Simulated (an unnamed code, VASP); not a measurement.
# Two plane-wave programs on In2O3

POSCAR

```
In2O3
1.0
    2.8916334180      1.6694853323      5.0960908785
   -2.8916334180      1.6694853323      5.0960908785
    0.0000000000     -3.3389706646      5.0960908785
In O
4 6
Direct
    0.3570704061      0.3570704061      0.3570704061
    0.1429295939      0.1429295939      0.1429295939
    0.6429295939      0.6429295939      0.6429295939
    0.8570704061      0.8570704061      0.8570704061
    0.5465740402      0.9534259598      0.2500000000
    0.2500000000      0.5465740402      0.9534259598
    0.9534259598      0.2500000000      0.5465740402
    0.4534259598      0.0465740402      0.7500000000
    0.7500000000      0.4534259598      0.0465740402
    0.0465740402      0.7500000000      0.4534259598
```

INCAR.step1

```
SYSTEM = In2O3
ALGO = Normal ; EDIFF = 1E-4
ENCUT = 520 ; GGA = PE
ISMEAR = 0 ; LASPH = .TRUE.
LCHARG = .FALSE. ; LREAL = .FALSE.
LWAVE = .TRUE. ; NBANDS = 55
NELM = 80 ; PREC = Accurate
SIGMA = 0.05
```

File INCAR.step2:

```
SYSTEM = In2O3
ALGO = Normal ; EDIFF = 1E-7
ENCUT = 520 ; ISIF = 2
ISMEAR = 0 ; ISTART = 1
LASPH = .TRUE. ; LCHARG = .FALSE.
LMIXTAU = .TRUE. ; LREAL = .FALSE.
LWAVE = .FALSE. ; METAGGA = R2SCAN
NBANDS = 55 ; NELM = 80
PREC = Accurate ; SIGMA = 0.05
```

Contents of KPOINTS:

```
k-points
0
G
  6 6 6
  0 0 0
```

Input for the unnamed code:

```yaml
crystal:
  lattice:
    - [2.891633418, 1.6694853323, 5.0960908785]
    - [-2.891633418, 1.6694853323, 5.0960908785]
    - [0.0, -3.3389706646, 5.0960908785]
  atoms:
    - { symbol: In, position: [0.3570704061, 0.3570704061, 0.3570704061] }
    - { symbol: In, position: [0.1429295939, 0.1429295939, 0.1429295939] }
    - { symbol: In, position: [0.6429295939, 0.6429295939, 0.6429295939] }
    - { symbol: In, position: [0.8570704061, 0.8570704061, 0.8570704061] }
    - { symbol: O, position: [0.5465740402, 0.9534259598, 0.25] }
    - { symbol: O, position: [0.25, 0.5465740402, 0.9534259598] }
    - { symbol: O, position: [0.9534259598, 0.25, 0.5465740402] }
    - { symbol: O, position: [0.4534259598, 0.0465740402, 0.75] }
    - { symbol: O, position: [0.75, 0.4534259598, 0.0465740402] }
    - { symbol: O, position: [0.0465740402, 0.75, 0.4534259598] }
basis:
  ecutwfc: 500
kpoints:
  mp_grid: { grid: [6, 6, 6] }
hamiltonian:
  xc: r2scan
scf:
  occupations: { method: gaussian, width: 0.05 }
output:
  forces: true
  stress: true
  eigenvalues: true
```

Change from the starting cell: strain +0.050 along x and y, +0.050 along z, atoms carried along.

Alike in both runs: task single point; functional r2SCAN; k mesh 6 × 6 × 6; occupations gaussian, width 0.05 eV; no spin polarisation.

|  | VASP | unnamed code |
| --- | --- | --- |
| version | VASP 6.6.1 | unnamed code |
| potentials or method | VASP PAW PBE potentials, release 64 (In_d, O) | scalar-relativistic, plane waves, PAW |
| plane-wave cutoff (eV) | 520 | 500 |
| valence electrons in the cell | 88 | 88 |

The unnamed code gave:

| Property | Result |
| --- | --- |
| gap on the k mesh at the Fermi level (eV) | 0.80 |
| least direct gap on the mesh (eV) | 0.95 |
| pressure (GPa) | -18.9 |
| traceless stress, the component that is largest in VASP (GPa) | 1.88 |
| rms of the force components (eV/Å) | 0.078 |

Problem. Estimate VASP's values.

Solution. gap on the k mesh at the Fermi level (eV): 0.81; least direct gap on the mesh (eV): 0.95; pressure (GPa): -18.3; traceless stress, the component that is largest in VASP (GPa): 1.78; rms of the force components (eV/Å): 0.077.

VASP's potentials were made for PBE, not for r2SCAN. Atom by atom the forces differ by 0.003 eV/Å (rms over components).

How long it took:

|  | unnamed code | VASP |
| --- | --- | --- |
| wall time | 4.8 s | not given |
| run on | 2 threads | 1 core |
| processor | AMD EPYC 9R45 (Zen 5) | Intel Xeon Platinum 8375C (Ice Lake) |
| launch command | `dft run input.yaml --threads 2 --pin off --max-ram 5120MiB --backend cpu --events-out ev --progress --plain --runs-dir out` | `mpirun -np 1 vasp_std > vasp.out` |

Each run was timed once on a shared host, so it is rough. A time includes anything else that the run computed. The unnamed code was a development build. These times show the scale of the cost.
